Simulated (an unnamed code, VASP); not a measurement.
Mg5Se2 in VASP and in the unnamed code

INCAR

```
SYSTEM = Mg5Se2
PREC = Accurate
ENCUT = 600
EDIFF = 1E-6
ISMEAR = 0
SIGMA = 0.1
LREAL = .FALSE.
LASPH = .TRUE.
NELM = 80
ALGO = Normal
ISIF = 3
LWAVE = .FALSE.
LCHARG = .FALSE.
GGA = PE
IBRION = 2
NSW = 90
EDIFFG = -0.04
```

File KPOINTS:

```
regular mesh
0
G
  4 4 6
  0 0 0
```

Contents of POSCAR:

```
Mg5Se2
1.0
    5.5961061073     -3.9051978579      0.0000000000
    5.5961061073      3.9051978579      0.0000000000
   -0.4891688321      0.0000000000      3.6536079170
Mg Se
5 2
Direct
    0.0000000000      0.0000000000      0.0000000000
    0.8076579544      0.4204739811      0.7145120864
    0.5795260189      0.1923420456      0.2854879136
    0.1923420456      0.5795260189      0.2854879136
    0.4204739811      0.8076579544      0.7145120864
    0.2499851158      0.2499851158      0.7695544140
    0.7500148842      0.7500148842      0.2304455860
```

Input for the unnamed code:

```yaml
crystal:
  lattice:
    - [5.5961061073, -3.9051978579, 0.0]
    - [5.5961061073, 3.9051978579, 0.0]
    - [-0.4891688321, 0.0, 3.653607917]
  atoms:
    - { symbol: Mg, position: [0.0, 0.0, 0.0] }
    - { symbol: Mg, position: [0.8076579544, 0.4204739811, 0.7145120864] }
    - { symbol: Mg, position: [0.5795260189, 0.1923420456, 0.2854879136] }
    - { symbol: Mg, position: [0.1923420456, 0.5795260189, 0.2854879136] }
    - { symbol: Mg, position: [0.4204739811, 0.8076579544, 0.7145120864] }
    - { symbol: Se, position: [0.2499851158, 0.2499851158, 0.769554414] }
    - { symbol: Se, position: [0.7500148842, 0.7500148842, 0.230445586] }
basis:
  ecutwfc: 420
kpoints:
  mp_grid: { grid: [4, 4, 6] }
hamiltonian:
  xc: pbe
scf:
  occupations: { method: gaussian, width: 0.1 }
  lower_state_search: "off"
output:
  forces: true
  stress: true
  eigenvalues: true
relax:
  adjacent_minimum: "off"
  f_tol: 0.04
  max_steps: 70
  cell: { stress_tol: 0.4 }
```

Change from the starting cell: species swapped into the Rb2Te5 type (C2/m, No. 12).

Alike in both runs: task relaxation of cell and atoms; functional PBE; k mesh 4 × 4 × 6; occupations gaussian, width 0.1 eV; no spin polarisation.

```csv
,VASP,unnamed code
version,VASP 6.6.1,unnamed code
potentials or method,"VASP PAW PBE potentials, release 64 (Mg, Se)","scalar-relativistic, plane waves, PAW"
plane-wave cutoff (eV),600,420
valence electrons in the cell,22,82
```

```csv
,VASP,unnamed code,unnamed code less VASP
"gap on the k mesh at the Fermi level, each at its own relaxed structure (eV)",none,none,-
relaxed volume (Å³/atom),24.15,24.06,-0.088
relaxed length of the cell vector where the two differ most in proportion (Å),7.335,7.303,-0.0312
```

A gap of «none» marks a metal or a gap that the smearing closes. VASP's potentials hold 22 valence electrons a cell and the unnamed code's 82, so a difference there can come from the potentials and not from the codes.

Time and hardware:

|  | VASP | unnamed code |
| --- | --- | --- |
| wall time | not given | 100 s |
| run on | 1 core | 1 thread |
| processor | AMD EPYC 7R13 (Zen 3) | Intel Xeon 6975P-C (Granite Rapids) |
| launch command | `mpirun -np 1 vasp_std > vasp.out` | `dft run input.yaml --threads 1 --pin off --max-ram 2560MiB --backend cpu --events-out ev --progress --plain --runs-dir out` |

Each time is that of a single run on a host shared with other jobs, which can slow it. The unnamed code's time covers its whole relaxation, of 10 steps. The unnamed code was a development build.
